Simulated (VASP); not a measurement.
Here is a VASP 6.6.1 calculation.

INCAR

```
SYSTEM = BaZnPF
  PREC = Accurate
  ENCUT = 520
  EDIFF = 1E-6
  ISMEAR = 1
  SIGMA = 0.112
  LREAL = .FALSE.
  LASPH = .TRUE.
  NELM = 100
  ALGO = Normal
  ISIF = 2
  LWAVE = .FALSE.
  LCHARG = .TRUE.
  GGA = PE
  LELF = .TRUE.
  LVHAR = .TRUE.
  NBANDS = 44
```

Contents of KPOINTS:

```
Automatic mesh
0
G
  4 4 2
  0 0 0
```

POSCAR

```
BaZnPF
1.0
    4.2564040000     -0.0020860000     -0.0004220000
   -0.0020860000      4.2554390000     -0.0063690000
   -0.0009600000     -0.0144920000      9.6480850000
Ba Zn P F
2 2 2 2
Direct
    0.2534880156      0.2455968358      0.3396755085
    0.7668888995      0.7141234695      0.6669978425
    0.2527541014      0.7482327950      1.0049525017
    0.7527847924      0.2611513996      0.9994163555
    0.7218684315      0.7778102120      0.1585076729
    0.2673007824      0.2625025492      0.8359781946
    0.2944596391      0.7464464405      0.4844777362
    0.7820924969      0.2429909665      0.4945342679
```

Potentials or basis: VASP PAW PBE potentials, release 64 (Ba_sv, Zn, P, F).

Command:

```bash
$ cat potpaw_PBE.64/Ba_sv/POTCAR potpaw_PBE.64/Zn/POTCAR potpaw_PBE.64/P/POTCAR potpaw_PBE.64/F/POTCAR > POTCAR
$ mpirun -np 1 vasp_std > vasp.out
```

Q: Estimate the band gap on the k mesh.

A: 0.74 eV.

Q: What does it give for the pressure?

A: -1.9 GPa.

Q: Predict the largest force.

A: 1.085 eV/Å.

Stress tensor (GPa, compression positive):
```
-1.88 -0.11 -0.27
-0.11 -1.38  0.24
-0.27  0.24 -2.29
```

Caveat: semilocal functionals underestimate gaps, and a narrow one can read as zero; spin-orbit coupling is left out, which moves the levels of the heavy elements; forces of over 1 eV/Å act on the atoms, so gaps and moduli don't describe the material at rest. A k mesh can miss the band edges.

The PBE single point behind this (8 atoms in its input) took 67 s on one MPI rank of Intel Xeon 6975P-C (Granite Rapids). The host was shared with other jobs.
